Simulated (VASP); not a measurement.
A run of VASP 6.6.1:

INCAR

```
PREC = Accurate
ENCUT = 400
EDIFF = 1E-6
ISMEAR = 0
SIGMA = 0.04
LREAL = False
LASPH = True
NELM = 120
ALGO = Normal
ISIF = 2
LWAVE = False
LCHARG = False
LDIPOL = True
IDIPOL = 3
DIPOL = 0.5 0.5 0.358
GGA = PE
IVDW = 13
NBANDS = 18
GGA_COMPAT = False
NELMDL = -8
```

File KPOINTS:

```
regular mesh
0
Gamma
  12 12 1
```

POSCAR

```
TaS2
1.0
    3.2901700926      0.0000000000      0.0000000000
   -1.6450850463      2.8493708830      0.0000000000
    0.0000000000      0.0000000000     25.9000000000
S Ta
2 1
Direct
    0.6666666667      0.3333333333      0.2969401180
    0.6666666667      0.3333333333      0.4184276170
    0.3333333333      0.6666666667      0.3577195400
```

Potentials or basis: VASP PAW PBE potentials, release 64 (S, Ta_pv).

Run with:

```console
$ cat potpaw_PBE.64/S/POTCAR potpaw_PBE.64/Ta_pv/POTCAR > POTCAR
$ mpirun -np 1 vasp_std > vasp.out
```

Hardware: 1 thread of Intel(R) Xeon(R) 6975P-C (Granite Rapids), with other jobs on the host.

Q: How long does it take, and how much memory?

A: Run time: 52 s on 1 thread of Intel(R) Xeon(R) 6975P-C (Granite Rapids), with other jobs on the host, peak memory 0.32 GiB. Counts: scf iterations 26, k points 19.
